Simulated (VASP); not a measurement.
**CoO: single point with PBEsol**

Crystal: CoO.

```xyz
2
Lattice="1.5055 0.8692 2.4399 -1.5055 0.8692 2.4399 0.0000 -1.7384 2.4399" Properties=species:S:1:pos:R:3 pbc="T T T"
Co    0.0000    0.0000    0.0000
O     0.0000    0.0000    3.6599
```

| Item | Value |
| --- | --- |
| Program | VASP 6.6.1 |
| Task | single point |
| Functional | PBEsol |
| Potentials or basis | VASP PAW PBE potentials, release 64 (Co, O) |
| Cutoff | 600 eV |
| k mesh | 6 × 6 × 6, shifted |
| Occupations | gaussian, width 0.1 eV |
| Spin | collinear spin, ferromagnetic start |
| Starting moments | [2.75, 0.38] μB |
| Dipole correction | no |
| Further INCAR settings | ALGO = Normal; EDIFF = 1e-06; NBANDS = 18 |

```json
{
  "Pressure": "-9.6 GPa",
  "Band gap on the k mesh": "zero (filled and empty bands overlap)",
  "Net moment": "2.97 μB per cell",
  "Site moments": "Co +2.59; O +0.33 μB",
  "Valence electrons inside the program's atomic spheres": "Co 7.81; O 4.95"
}
```

Stress tensor (GPa, compression positive):
```
-9.62  0.00  0.00
 0.00 -9.62  0.00
 0.00  0.00 -9.48
```

Levels at points of the mesh, in eV from the Fermi level:
Spin up:
| k point | band 6 | band 7 | band 8 | band 9 | band 10 | band 11 | band 12 | band 13 |
| --- | --- | --- | --- | --- | --- | --- | --- | --- |
| (0.08, 0.08, 0.08) | -3.17 | -2.85 | -2.48 | -2.48 | 1.39 | 15.25 | 17.67 | 17.67 |
Spin down:
| k point | band 2 | band 3 | band 4 | band 5 | band 6 | band 7 | band 8 | band 9 | band 10 | band 11 |
| --- | --- | --- | --- | --- | --- | --- | --- | --- | --- | --- |
| (0.08, 0.08, 0.08) | -3.21 | -2.91 | -2.91 | -1.04 | -1.04 | -0.96 | 0.14 | 0.14 | 1.98 | 15.50 |

It took 39 s on 1 thread of Oxide Virtual Turin-like Processor, on a shared host, peak memory 0.12 GiB.

Caveat: the k points lie up to 0.43 Å⁻¹ apart, too coarse for converged energies and pressures of a metal; the PAW data sets were made with another functional, which shifts forces and pressure a little; a cell with one magnetic atom can't hold antiferromagnetic order, which such compounds often take; semilocal functionals often make such compounds metallic where correlation or magnetic order opens a gap, which also shifts bond lengths. With open d or f shells a metallic result of PBEsol can be an artefact of self-interaction; +U or a hybrid may open a gap.
